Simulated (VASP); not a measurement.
Runs of VASP 6.6.1 on AcO. The structure is that of space group P4_2/mmc (No. 131), or close to it. The cells are those of the table. 

```tsv
task	cell	k mesh	cutoff (eV)	gap on the mesh (eV)	pressure (GPa)
single point	a = 3.944, b = 3.944, c = 6.064 Å, 4 atoms	8 × 8 × 6	520	none	1.6
single point	a = 4.214, b = 4.214, c = 5.246 Å, 4 atoms	4 × 4 × 4	520	none	3.0
single point	a = 3.973, b = 3.973, c = 6.109 Å, 4 atoms	8 × 8 × 6	520	none	(a)
relaxation of shape and atoms at fixed volume	relaxed from a = 3.997, b = 3.997, c = 6.036 Å, 4 atoms	8 × 8 × 6	600	none	-0.4
```

Alike in all rows: level PBEsol; potentials or basis VASP PAW PBE potentials, release 64 (Ac, O); no spin polarisation; smearing gaussian 0.05 eV.

Fill in the values left out.

(a) -0.3.

Caveats: some runs use coarse meshes; the PAW data sets were made with another functional, which shifts forces and pressure a little; spin-orbit coupling is left out, which moves the levels of the heavy elements.

A k mesh can miss the band edges, and the runs leave out spin-orbit coupling on Ac.

A gap of «none» marks levels without a gap at the run's occupations.

Wall-clock times with 4 atoms in the input: PBEsol single point (3 runs), 70 s to 3 min each; PBEsol cell relaxation, 5.1 min. They ran on one MPI rank of AMD EPYC 7R43 (Zen 3). Launch command: `mpirun -np 1 vasp_std > vasp.out`. The times give a sense of scale, and aren't a controlled comparison. The hosts were shared, so the times are rough.
